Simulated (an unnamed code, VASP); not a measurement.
## Si in VASP and in the unnamed code

INCAR

```
ALGO = Normal ; EDIFF = 1E-6
ENCUT = 520 ; GGA = CA
ISIF = 2 ; ISMEAR = 0
LASPH = T ; LCHARG = T
LELF = T ; LREAL = F
LVHAR = T ; LWAVE = F
NBANDS = 16 ; NELM = 60
PREC = Accurate ; SIGMA = 0.03
```

The input KPOINTS:

```
k-points
0
Gamma
  12 12 6
```

Contents of POSCAR:

```
Si
1.0
    3.9087888130      0.0000000000      0.0000000000
   -1.9543944065      3.3851104101      0.0000000000
    0.0000000000      0.0000000000      5.9487856945
Si
4
Direct
    0.3333333333      0.6666666667      0.0821179099
    0.6666666667      0.3333333333      0.5821179099
    0.3333333333      0.6666666667      0.4178820901
    0.6666666667      0.3333333333      0.9178820901
```

Input for the unnamed code:

```yaml
crystal:
  lattice:
    - [3.908788813, 0.0, 0.0]
    - [-1.9543944065, 3.3851104101, 0.0]
    - [0.0, 0.0, 5.9487856945]
  atoms:
    - { symbol: Si, position: [0.3333333333, 0.6666666667, 0.0821179099] }
    - { symbol: Si, position: [0.6666666667, 0.3333333333, 0.5821179099] }
    - { symbol: Si, position: [0.3333333333, 0.6666666667, 0.4178820901] }
    - { symbol: Si, position: [0.6666666667, 0.3333333333, 0.9178820901] }
basis:
  ecutwfc: 420
kpoints:
  mp_grid: { grid: [12, 12, 6] }
hamiltonian:
  xc: lda
  pseudopotentials: { kind: paw, paw: { folder: soft_1 } }
scf:
  occupations: { method: gaussian, width: 0.03 }
output:
  forces: true
  stress: true
  eigenvalues: true
```

Alike in both runs: task single point; functional LDA; k mesh 12 × 12 × 6; occupations gaussian, width 0.03 eV; no spin polarisation.

|  | VASP | unnamed code |
| --- | --- | --- |
| version | VASP 6.6.1 | unnamed code |
| potentials or method | VASP PAW LDA potentials, release 64 (Si), cutoff 520 eV | scalar-relativistic, plane waves, PAW |
| valence electrons in the cell | 16 | 16 |

```csv
,VASP,unnamed code,unnamed code less VASP
gap on the k mesh at the Fermi level (eV),none,none,-
pressure (GPa),8.0,8.0,+0.01
"traceless stress, the component that is largest in VASP (GPa)",35.60,35.67,+0.071
rms of the force components (eV/Å),3.903,3.920,+0.0166
```

LDA's correlation is that of Perdew and Zunger in VASP and of Perdew and Wang (1992) in the unnamed code. Atom by atom the forces differ by 0.017 eV/Å (rms over components). A gap of «none» marks a metal or a gap that the smearing closes.

How long it took:

- unnamed code: 3.6 s of wall time on 2 threads of an Arm Neoverse N1, started by `dft run input.yaml --threads 2 --pin off --max-ram 4096MiB --backend cpu --events-out ev --progress --plain --runs-dir out`.

Each run was timed once on a host shared with other jobs, which can slow it. A time includes anything else that the run computed. The unnamed code was a development build. These times show the scale of the cost.
